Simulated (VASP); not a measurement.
# SrCl2 in VASP: notebook, part 2 of 2

VASP 6.6.1. Earlier steps stand in the parts before.

**3. Relaxation of cell and atoms, PBEsol**

This run uses another cell than the first one.

File INCAR:

```
  ALGO = Normal
  DIPOL = 0.5 0.5 0.294
  EDIFF = 1E-7
  EDIFFG = -0.005
  ENCUT = 500
  GGA = PS
  GGA_COMPAT = F
  IBRION = 2
  IDIPOL = 3
  ISIF = 3
  ISMEAR = -1
  LASPH = T
  LATTICE_CONSTRAINTS = .TRUE. .TRUE. .FALSE.
  LCHARG = F
  LDIPOL = T
  LREAL = F
  LWAVE = F
  NELM = 120
  NELMDL = -8
  NELMIN = 4
  NSW = 80
  PREC = Accurate
  SIGMA = 0.02
```

File KPOINTS:

```
k-points
0
Gamma
  6 6 1
```

File POSCAR:

```
SrCl2
1.0
    4.4503496037      0.0000000000      0.0000000000
   -2.2251748019      3.8541158126      0.0000000000
    0.0000000000      0.0000000000     30.6433977160
Sr Cl
1 2
Direct
    0.0000000000      0.0000000000      0.2937011125
    0.3333333333      0.6666666667      0.3393436114
    0.6666666667      0.3333333333      0.2480586136
```

Potentials or basis: VASP PAW PBE potentials, release 64 (Sr_sv, Cl).

Launch:

```sh
cat potpaw_PBE.64/Sr_sv/POTCAR potpaw_PBE.64/Cl/POTCAR > POTCAR
mpirun -np 1 vasp_std > vasp.out
```

OUTCAR:

```text
EDIFF = 1E-7
   EDIFFG = -0.005
   ENCUT = 500
   GGA = PS
   IBRION = 2
   ISIF = 3
   ISMEAR = -1
   LASPH = T
   LREAL = F
   NELM = 120
   NELMDL = -8
   NELMIN = 4
   NSW = 80
   PREC = Accurate

 ion  position               nearest neighbor table
   1  0.000  0.000  0.294-   2 2.93   3 2.93   2 2.93   3 2.93   2 2.93   3 2.93
   2  0.333  0.667  0.339-   1 2.93   1 2.93   1 2.93
   3  0.667  0.333  0.248-   1 2.93   1 2.93   1 2.93

  LATTYP: Found a hexagonal cell.
 ALAT       =     4.4503496037
 C/A-ratio  =     6.8856158380

  Lattice vectors:

 A1 = (   4.4503496037,   0.0000000000,   0.0000000000)
 A2 = (  -2.2251748019,   3.8541158126,   0.0000000000)
 A3 = (   0.0000000000,   0.0000000000,  30.6433977160)

Analysis of symmetry for initial positions (statically):
=====================================================================
 Subroutine PRICEL returns:
 Original cell was already a primitive cell.

 Routine SETGRP: Setting up the symmetry group for a
 hexagonal supercell.

 Subroutine GETGRP returns: Found 12 space group operations
 (whereof  6 operations were pure point group operations)
 out of a pool of 24 trial point group operations.

The static configuration has the point symmetry C_3v.
 The point group associated with its full space group is D_3d.
[... 288 lines left out ...]
  free  energy   TOTEN  =       -13.0910631627 eV

  energy  without entropy=      -13.0910631627  energy(sigma->0) =      -13.09106316

 dipolmoment           0.000000      0.000000     -0.000000 electrons x Angstroem

--------------------------------------- Ionic step        5  -------------------------------------------

 number of electron      24.0000000 magnetization

 dipolmoment           0.000000      0.000000      0.000000 electrons x Angstroem

 Free energy of the ion-electron system (eV)
  ---------------------------------------------------
  ext. energy  EPLUGINS =         0.00000000
  ---------------------------------------------------
  free energy    TOTEN  =       -13.09107132 eV

  energy without entropy =      -13.09107132  energy(sigma->0) =      -13.09107132

 E-fermi :  -6.2037     XC(G=0):  -1.7210

 val. band max:       -6.7276105952   @ k =   0.1667   0.1667   0.0000
 cond. band min:      -0.8781702538   @ k =   0.0000   0.0000   0.0000
 fundamental gap:      5.8494403414
 Fermi energy:        -6.2037191809

 k-point     1 :       0.0000    0.0000    0.0000
  band No.  band energies     occupation
      1     -38.8558      2.00000
      2     -21.1961      2.00000
      3     -20.8619      2.00000
      4     -20.8619      2.00000
      5     -19.1767      2.00000
      6     -18.5727      2.00000
[... 112 lines left out ...]
      5     -18.6931      2.00000
      6     -18.6931      2.00000
[... 8 lines left out ...]
     15       0.5236      0.00000
     16       2.2904      0.00000

------------------------ aborting loop because EDIFF is reached ----------------------------------------

 vacuum level on the upper side and lower side of the slab       (xc-potential included)        -0.010        -0.009

  FORCE on cell =-STRESS in cart. coord.  units (eV):
  Direction    XX          YY          ZZ          XY          YZ          ZX
  --------------------------------------------------------------------------------------
  -------------------------------------------------------------------------------------
  Total        0.0041220      0.0041220     -0.0450327     -0.0000000      0.0000000      0.0000000
  in kB        0.0129735      0.0129735     -0.1417344     -0.0000000      0.0000000      0.0000000
  external PRESSURE =      -0.0385958 kB  Pullay stress =       0.0000000 kB
[... 18 lines left out ...]
  FREE ENERGIE OF THE ION-ELECTRON SYSTEM (eV)
  ---------------------------------------------------
  free  energy   TOTEN  =       -13.0910713189 eV

  energy  without entropy=      -13.0910713189  energy(sigma->0) =      -13.09107132

 reached required accuracy - stopping structural energy minimisation

 vacuum level on the upper side and lower side of the slab         1.244         1.244
```

OSZICAR:

```text
N       E                     dE             d eps       ncg     rms          rms(c)
DAV:   1     0.165303894120E+03    0.16530E+03   -0.85994E+03   296   0.966E+02
DAV:   2     0.192652879911E+02   -0.14604E+03   -0.14400E+03   320   0.188E+02
DAV:   3    -0.119543575870E+02   -0.31220E+02   -0.31196E+02   296   0.838E+01
[... 75 lines left out ...]
DAV:   3    -0.130910737486E+02    0.10564E-04   -0.23639E-05   304   0.316E-02    0.148E-02
DAV:   4    -0.130910724884E+02    0.12602E-05   -0.45221E-06   368   0.107E-02    0.116E-02
DAV:   5    -0.130910719144E+02    0.57397E-06   -0.76081E-07   392   0.474E-03    0.399E-03
DAV:   6    -0.130910713924E+02    0.52197E-06   -0.49178E-07   352   0.398E-03    0.532E-04
DAV:   7    -0.130910713189E+02    0.73501E-07   -0.90559E-09   256   0.927E-04
   5 F= -.13091071E+02 E0= -.13091071E+02  d E =-.815621E-05
```

Wall time 4.1 min (1 thread of AMD EPYC 9R45 (Zen 5), shared host); peak memory 0.56 GiB.

Results:

```
Free energy                           : -13.0911 eV
Relaxed cell                          : a = 4.380 Å, b = 4.380 Å, c = 30.643 Å, α = 90.00°, β = 90.00°, γ = 120.00°
Space group after relaxing (to 0.1 Å) : P-3m1 (No. 164)
Energy gained by relaxing             : 5.3 meV/atom
Ionic steps                           : 5
Largest force after relaxing          : 0.005 eV/Å
Band gap on the k mesh                : 5.85 eV (least direct gap 5.95 eV)
```

Forces in eV/Å, atoms in the order of the input:
```
Sr   0.000  0.000  0.000
Cl   0.000  0.000 -0.005
Cl   0.000  0.000  0.005
```

The path:
```
step  energy change (eV)  largest force (eV/Å)  pressure (GPa)  volume (Å³)
   1              0.0000                0.1726           -0.23       525.60
   2             -0.0155                0.0280           -0.03       511.09
   3             -0.0158                0.0060            0.00       509.06
   4             -0.0158                0.0024            0.00       508.73
   5             -0.0158                0.0048            0.00       509.05
```

Final structure:
```cif
data_structure
_symmetry_space_group_name_H-M 'P 1'
_symmetry_Int_Tables_number 1
_cell_length_a 4.3797
_cell_length_b 4.3797
_cell_length_c 30.6434
_cell_angle_alpha 90.000
_cell_angle_beta 90.000
_cell_angle_gamma 120.000
_cell_volume 509.05
loop_
_atom_site_label
_atom_site_type_symbol
_atom_site_fract_x
_atom_site_fract_y
_atom_site_fract_z
_atom_site_occupancy
Sr1 Sr 0.00000 0.00000 0.29370 1
Cl1 Cl 0.33333 0.66667 0.33902 1
Cl2 Cl 0.66667 0.33333 0.24838 1
```

Levels at points of the mesh, in eV from the valence-band top:
| k point | band 10 | band 11 | band 12 | band 13 | band 14 | band 15 |
| --- | --- | --- | --- | --- | --- | --- |
| (0.00, 0.00, 0.00) | -0.14 | -0.14 | -0.10 | 5.85 | 6.89 | 6.89 |
| (0.50, 0.00, 0.00) | -0.51 | -0.37 | -0.24 | 6.12 | 7.61 | 8.36 |

Caveat: the relaxation moved the vacuum too, so the length across it says nothing of the material; the PAW data sets were made with another functional, which shifts forces and pressure a little.

**4. Relaxation of cell and atoms, LDA**

This run uses another cell than the first one.

File INCAR:

```
  PREC = Accurate
  ENCUT = 500
  EDIFF = 1E-7
  ISMEAR = -1
  SIGMA = 0.02
  LREAL = False
  LASPH = True
  NELM = 120
  ALGO = Normal
  ISIF = 3
  LWAVE = False
  LCHARG = False
  LDIPOL = True
  IDIPOL = 3
  DIPOL = 0.5 0.5 0.294
  IBRION = 2
  NSW = 80
  EDIFFG = -0.005
  GGA_COMPAT = False
  NELMIN = 4
  NELMDL = -8
  LATTICE_CONSTRAINTS = .TRUE. .TRUE. .FALSE.
```

File KPOINTS:

```
regular mesh
0
Gamma
  6 6 1
```

POSCAR is that of step 3.

Potentials or basis: VASP PAW LDA potentials, release 64 (Sr_sv, Cl).

Launch:

```sh
cat potpaw_LDA.64/Sr_sv/POTCAR potpaw_LDA.64/Cl/POTCAR > POTCAR
mpirun -np 1 vasp_std > vasp.out
```

OUTCAR:

```text
PREC = Accurate
   ENCUT = 500
   EDIFF = 1E-7
   ISMEAR = -1
   LREAL = False
   LASPH = True
   NELM = 120
   ISIF = 3
   IBRION = 2
   NSW = 80
   EDIFFG = -0.005
   NELMIN = 4
   NELMDL = -8

 ion  position               nearest neighbor table
   1  0.000  0.000  0.294-   2 2.93   3 2.93   2 2.93   3 2.93   2 2.93   3 2.93
   2  0.333  0.667  0.339-   1 2.93   1 2.93   1 2.93
   3  0.667  0.333  0.248-   1 2.93   1 2.93   1 2.93

  LATTYP: Found a hexagonal cell.
 ALAT       =     4.4503496037
 C/A-ratio  =     6.8856158380

  Lattice vectors:

 A1 = (   4.4503496037,   0.0000000000,   0.0000000000)
 A2 = (  -2.2251748019,   3.8541158126,   0.0000000000)
 A3 = (   0.0000000000,   0.0000000000,  30.6433977160)

Analysis of symmetry for initial positions (statically):
=====================================================================
 Subroutine PRICEL returns:
 Original cell was already a primitive cell.

 Routine SETGRP: Setting up the symmetry group for a
 hexagonal supercell.

 Subroutine GETGRP returns: Found 12 space group operations
 (whereof  6 operations were pure point group operations)
 out of a pool of 24 trial point group operations.

[... 299 lines left out ...]

 number of electron      24.0000001 magnetization

------------------------ aborting loop because EDIFF is reached ----------------------------------------
[... 32 lines left out ...]
--------------------------------------- Ionic step       11  -------------------------------------------

 number of electron      24.0000001 magnetization

 dipolmoment           0.000000      0.000000     -0.000001 electrons x Angstroem

 Free energy of the ion-electron system (eV)
  ---------------------------------------------------
  ext. energy  EPLUGINS =         0.00000000
  ---------------------------------------------------
  free energy    TOTEN  =       -13.64116627 eV

  energy without entropy =      -13.64116627  energy(sigma->0) =      -13.64116627

 E-fermi :  -6.3811     XC(G=0):  -1.8116

 val. band max:       -6.8989487212   @ k =   0.1667   0.1667   0.0000
 cond. band min:      -1.1408478657   @ k =   0.0000   0.0000   0.0000
 fundamental gap:      5.7581008554
 Fermi energy:        -6.3811463574

 k-point     1 :       0.0000    0.0000    0.0000
  band No.  band energies     occupation
      1     -38.7581      2.00000
      2     -21.2664      2.00000
      3     -20.8677      2.00000
      4     -20.8677      2.00000
      5     -19.3358      2.00000
      6     -18.6158      2.00000
[... 112 lines left out ...]
      5     -18.7603      2.00000
      6     -18.7603      2.00000
[... 8 lines left out ...]
     15       0.2946      0.00000
     16       2.2308      0.00000

------------------------ aborting loop because EDIFF is reached ----------------------------------------

 vacuum level on the upper side and lower side of the slab       (xc-potential included)        -0.074        -0.074

  FORCE on cell =-STRESS in cart. coord.  units (eV):
  Direction    XX          YY          ZZ          XY          YZ          ZX
  --------------------------------------------------------------------------------------
  -------------------------------------------------------------------------------------
  Total        0.0066038      0.0066038     -0.0353154     -0.0000000      0.0000000     -0.0000000
  in kB        0.0214420      0.0214420     -0.1146657     -0.0000000      0.0000000     -0.0000000
  external PRESSURE =      -0.0239272 kB  Pullay stress =       0.0000000 kB
[... 18 lines left out ...]
  FREE ENERGIE OF THE ION-ELECTRON SYSTEM (eV)
  ---------------------------------------------------
  free  energy   TOTEN  =       -13.6411662702 eV

  energy  without entropy=      -13.6411662702  energy(sigma->0) =      -13.64116627

 reached required accuracy - stopping structural energy minimisation

 vacuum level on the upper side and lower side of the slab         1.219         1.219
```

OSZICAR:

```text
N       E                     dE             d eps       ncg     rms          rms(c)
DAV:   1     0.163796270843E+03    0.16380E+03   -0.86095E+03   296   0.967E+02
DAV:   2     0.180995321066E+02   -0.14570E+03   -0.14372E+03   320   0.190E+02
DAV:   3    -0.125842012087E+02   -0.30684E+02   -0.30660E+02   296   0.831E+01
[... 114 lines left out ...]
DAV:   1    -0.136411769988E+02   -0.19794E-04   -0.40117E-03   224   0.376E-01    0.357E-02
DAV:   2    -0.136411712130E+02    0.57858E-05   -0.18696E-04   280   0.962E-02    0.166E-02
DAV:   3    -0.136411676476E+02    0.35654E-05   -0.51641E-06   304   0.177E-02    0.103E-02
DAV:   4    -0.136411661708E+02    0.14769E-05   -0.42363E-06   376   0.132E-02    0.616E-03
DAV:   5    -0.136411662702E+02   -0.99436E-07   -0.16382E-07   280   0.306E-03
  11 F= -.13641166E+02 E0= -.13641166E+02  d E =-.128522E-04
```

CONTCAR:

```text
SrCl2
   1.00000000000000
     4.3120773643361430    0.0000000000017990    0.0000000000000000
    -2.1560386822149602    3.7343685406649456    0.0000000000000000
     0.0000000000000000    0.0000000000000000   30.6433977159999991
  Sr              Cl
     1     2
Direct
     0.0000000000000000    0.0000000000000000    0.2937011125000026
     0.3333333332999970    0.6666666667000030    0.3386854162953908
     0.6666666667000030    0.3333333332999970    0.2487168087046074

  0.00000000E+00  0.00000000E+00  0.00000000E+00
  0.00000000E+00  0.00000000E+00  0.00000000E+00
  0.00000000E+00  0.00000000E+00  0.00000000E+00
```

Run time: 5.2 min. Hardware: 1 thread of AMD EPYC 9R45 (Zen 5), shared host; peak memory 0.4 GiB.

What came out:

| Property | Result |
| --- | --- |
| Free energy | -13.6412 eV |
| Relaxed cell | a = 4.312 Å, b = 4.312 Å, c = 30.643 Å, α = 90.00°, β = 90.00°, γ = 120.00° |
| Space group after relaxing (to 0.1 Å) | P-3m1 (No. 164) |
| Energy gained by relaxing | 21.7 meV/atom |
| Ionic steps | 11 |
| Largest force after relaxing | 0.004 eV/Å |
| Band gap on the k mesh | 5.76 eV (least direct gap 5.88 eV) |

Forces in eV/Å, atoms in the order of the input:
```
Sr   0.000  0.000  0.000
Cl   0.000  0.000 -0.004
Cl   0.000  0.000  0.004
```

The path:
```
step  energy change (eV)  largest force (eV/Å)  pressure (GPa)  volume (Å³)
   1              0.0000                0.3489           -0.46       525.60
   2             -0.0644                0.0441           -0.06       496.17
   3             -0.0651                0.0073           -0.01       493.17
   4             -0.0650                0.0008            0.00       492.53
   5             -0.0651                0.0055            0.00       493.12
   6             -0.0651                0.0061            0.00       493.19
   7             -0.0651                0.0075           -0.01       493.31
   8             -0.0651                0.0065           -0.01       493.22
   9             -0.0651                0.0063           -0.01       493.20
  10             -0.0651                0.0058            0.00       493.26
  11             -0.0651                0.0043            0.00       493.45
```

Final structure:
```cif
data_structure
_symmetry_space_group_name_H-M 'P 1'
_symmetry_Int_Tables_number 1
_cell_length_a 4.3121
_cell_length_b 4.3121
_cell_length_c 30.6434
_cell_angle_alpha 90.000
_cell_angle_beta 90.000
_cell_angle_gamma 120.000
_cell_volume 493.45
loop_
_atom_site_label
_atom_site_type_symbol
_atom_site_fract_x
_atom_site_fract_y
_atom_site_fract_z
_atom_site_occupancy
Sr1 Sr 0.00000 0.00000 0.29370 1
Cl1 Cl 0.33333 0.66667 0.33869 1
Cl2 Cl 0.66667 0.33333 0.24872 1
```

Caveat: the relaxation moved the vacuum too, so the length across it says nothing of the material.

**5. Relaxation of cell and atoms, r2SCAN**

This run uses another cell than the first one.

POSCAR is that of step 4.

File INCAR.step1:

```
  PREC = Accurate
  ENCUT = 550
  ISMEAR = -1
  SIGMA = 0.02
  LREAL = F
  LASPH = T
  NELM = 120
  LDIPOL = T
  IDIPOL = 3
  DIPOL = 0.5 0.5 0.294
  GGA = PE
  ALGO = Normal
  EDIFF = 1E-5
  LWAVE = T
  LCHARG = F
  GGA_COMPAT = F
  IBRION = 2
  ISIF = 3
  EDIFFG = -0.005
  NELMIN = 4
  NSW = 100
  NELMDL = -8
  LATTICE_CONSTRAINTS = .TRUE. .TRUE. .FALSE.
```

File INCAR.step2:

```
  PREC = Accurate
  ENCUT = 550
  EDIFF = 1E-7
  ISMEAR = -1
  SIGMA = 0.02
  LREAL = F
  LASPH = T
  NELM = 120
  ALGO = Normal
  ISIF = 3
  LWAVE = F
  LCHARG = F
  LDIPOL = T
  IDIPOL = 3
  DIPOL = 0.5 0.5 0.294
  METAGGA = R2SCAN
  LMIXTAU = T
  IBRION = 2
  NSW = 80
  EDIFFG = -0.005
  ISTART = 1
  GGA_COMPAT = F
  NELMIN = 4
  LATTICE_CONSTRAINTS = .TRUE. .TRUE. .FALSE.
```

KPOINTS is that of step 4.

Potentials or basis: VASP PAW PBE potentials, release 64 (Sr_sv, Cl).

Launch:

```sh
cat potpaw_PBE.64/Sr_sv/POTCAR potpaw_PBE.64/Cl/POTCAR > POTCAR
cp INCAR.step1 INCAR
mpirun -np 1 vasp_std > vasp.out
cp INCAR.step2 INCAR
mpirun -np 1 vasp_std > vasp.out
```

It took 30 min on 1 thread of AMD EPYC 9R45 (Zen 5), shared host; peak memory 0.84 GiB.

Results (log left out):

- Free energy: -35.4094 eV
- Relaxed cell: a = 4.430 Å, b = 4.430 Å, c = 30.643 Å, α = 90.00°, β = 90.00°, γ = 120.00°
- Space group after relaxing (to 0.1 Å): P-3m1 (No. 164)
- Energy gained by relaxing: 0.4 meV/atom
- Ionic steps: 3
- Largest force after relaxing: 0.004 eV/Å
- Band gap on the k mesh: 6.62 eV (least direct gap 6.70 eV)

Forces on the atoms (eV/Å):
```
Sr   0.000  0.000  0.000
Cl   0.000  0.000  0.004
Cl   0.000  0.000 -0.004
```

Step by step:
```
step  energy change (eV)  largest force (eV/Å)  pressure (GPa)  volume (Å³)
   1              0.0000                0.0454           -0.07       525.60
   2             -0.0013                0.0004           -0.01       521.17
   3             -0.0013                0.0043            0.00       520.80
```

Final structure:
```yaml
crystal:
  lattice:
    - [4.43000, 0.00000, 0.00000]
    - [-2.21500, 3.83649, 0.00000]
    - [0.00000, 0.00000, 30.64340]
  atoms:
    - { symbol: Sr, position: [0.00000, 0.00000, 0.29370] }
    - { symbol: Cl, position: [0.33333, 0.66667, 0.33927] }
    - { symbol: Cl, position: [0.66667, 0.33333, 0.24814] }
```

Levels at points of the mesh, in eV from the valence-band top:
```tsv
k point	band 9	band 10	band 11	band 12	band 13	band 14	band 15	band 16
(0.00, 0.00, 0.00)	-0.98	-0.16	-0.16	-0.08	6.62	7.56	7.56	7.96
(0.50, 0.00, 0.00)	-0.68	-0.53	-0.33	-0.23	6.80	8.24	9.11	9.11
```

Caveat: the relaxation moved the vacuum too, so the length across it says nothing of the material; the PAW data sets were made with another functional, which shifts forces and pressure a little.

**6. The runs side by side**

| level | potentials or basis | cell | cutoff (eV) | gap on the mesh (eV) | relaxed volume (Å³/atom) |
| --- | --- | --- | --- | --- | --- |
| PBE | VASP PAW PBE potentials, release 64 (Sr_sv, Cl) | relaxed from a = 4.210, b = 4.210, c = 18.000 Å, angles 90.0, 90.0, 120.0°, 3 atoms, atomic positions A | 500 | 5.78 | 102.74 |
| PBEsol | VASP PAW PBE potentials, release 64 (Sr_sv, Cl) | relaxed from a = 4.450, b = 4.450, c = 30.643 Å, angles 90.0, 90.0, 120.0°, 3 atoms, atomic positions B | 500 | 5.85 | 169.68 |
| LDA | VASP PAW LDA potentials, release 64 (Sr_sv, Cl) | relaxed from a = 4.450, b = 4.450, c = 30.643 Å, angles 90.0, 90.0, 120.0°, 3 atoms, atomic positions B | 500 | 5.76 | 164.48 |
| r2SCAN | VASP PAW PBE potentials, release 64 (Sr_sv, Cl) | relaxed from a = 4.450, b = 4.450, c = 30.643 Å, angles 90.0, 90.0, 120.0°, 3 atoms, atomic positions B | 550 | 6.62 | 173.60 |

Alike in all rows: task relaxation of cell and atoms; no spin polarisation; k mesh 6 × 6 × 1; smearing fermi-dirac 0.02 eV.

Caveats: the relaxation moved the vacuum too, so the length across it says nothing of the material; the PAW data sets were made with another functional, which shifts forces and pressure a little (at least some runs).

Total energies depend on the potentials used, so only differences within one code and one set of settings carry meaning.
